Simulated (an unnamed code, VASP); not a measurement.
SnO2: VASP beside the unnamed code

File INCAR:

```
SYSTEM = SnO2
ALGO = Normal
DIPOL = 0.5 0.5 0.400
EDIFF = 1E-6
ENCUT = 520
GGA = PE
GGA_COMPAT = .FALSE.
IDIPOL = 3
ISIF = 2
ISMEAR = 0
IVDW = 12
LASPH = .TRUE.
LCHARG = .FALSE.
LDIPOL = .TRUE.
LREAL = .FALSE.
LWAVE = .FALSE.
NBANDS = 35
NELM = 120
NELMDL = -8
PREC = Accurate
SIGMA = 0.05
```

The input KPOINTS:

```
k-points
0
G
  9 9 1
  0 0 0
```

File POSCAR:

```
SnO2
1.0
    3.0899079912      0.0000000000      0.0000000000
   -1.5449539956      2.6759388157      0.0000000000
    0.0000000000      0.0000000000     22.4214622720
Sn O
2 4
Direct
    0.0000000000      0.0000000000      0.2555750155
    1.0000000000      1.3333333333      0.5437244260
    0.3333333333      0.6666666667      0.3104494725
    0.3333333333      0.6666666667      0.2007005585
    0.6666666667      0.6666666667      0.5985988830
    0.6666666667      0.6666666667      0.4888499690
```

Input for the unnamed code:

```yaml
crystal:
  lattice:
    - [3.0899079912, 0.0, 0.0]
    - [-1.5449539956, 2.6759388157, 0.0]
    - [0.0, 0.0, 22.421462272]
  atoms:
    - { symbol: Sn, position: [0.0, 0.0, 0.2555750155] }
    - { symbol: O, position: [0.3333333333, 0.6666666667, 0.3104494725] }
    - { symbol: O, position: [0.3333333333, 0.6666666667, 0.2007005585] }
    - { symbol: Sn, position: [1.0, 1.3333333333, 0.543724426] }
    - { symbol: O, position: [0.6666666667, 0.6666666667, 0.598598883] }
    - { symbol: O, position: [0.6666666667, 0.6666666667, 0.488849969] }
basis:
  ecutwfc: 420
kpoints:
  mp_grid: { grid: [9, 9, 1] }
hamiltonian:
  xc: pbe
  pseudopotentials: { kind: paw, paw: { folder: soft_1 } }
  dispersion: d3bj
scf:
  occupations: { method: gaussian, width: 0.05 }
output:
  forces: true
  eigenvalues: true
efield:
  axis: 3
  dipole_correction: true
  ramp_width: 0.04
```

Alike in both runs: task single point; functional PBE; dispersion D3(BJ); k mesh 9 × 9 × 1; occupations gaussian, width 0.05 eV; no spin polarisation.

|  | VASP | unnamed code |
| --- | --- | --- |
| version | VASP 6.6.1 | unnamed code |
| potentials or method | VASP PAW PBE potentials, release 64 (Sn_d, O) | scalar-relativistic, plane waves, PAW |
| plane-wave cutoff (eV) | 520 | 420 |
| valence electrons in the cell | 52 | 52 |

|  | VASP | unnamed code | unnamed code less VASP |
| --- | --- | --- | --- |
| gap on the k mesh at the Fermi level (eV) | 0.60 | 0.63 | +0.032 |
| least direct gap on the mesh (eV) | 1.25 | 1.28 | +0.032 |
| rms of the force components (eV/Å) | 0.039 | 0.011 | -0.0285 |

Run times:

- unnamed code: 23 s of wall time on 1 thread of an Arm Neoverse V2, started by `dft run input.yaml --threads 1 --pin off --max-ram 3072MiB --backend cpu --events-out ev --progress --plain --runs-dir out`.

Each run was timed once on a host shared with other jobs, which can slow it. A run may also have computed things that aren't shown. The unnamed code was a development build.
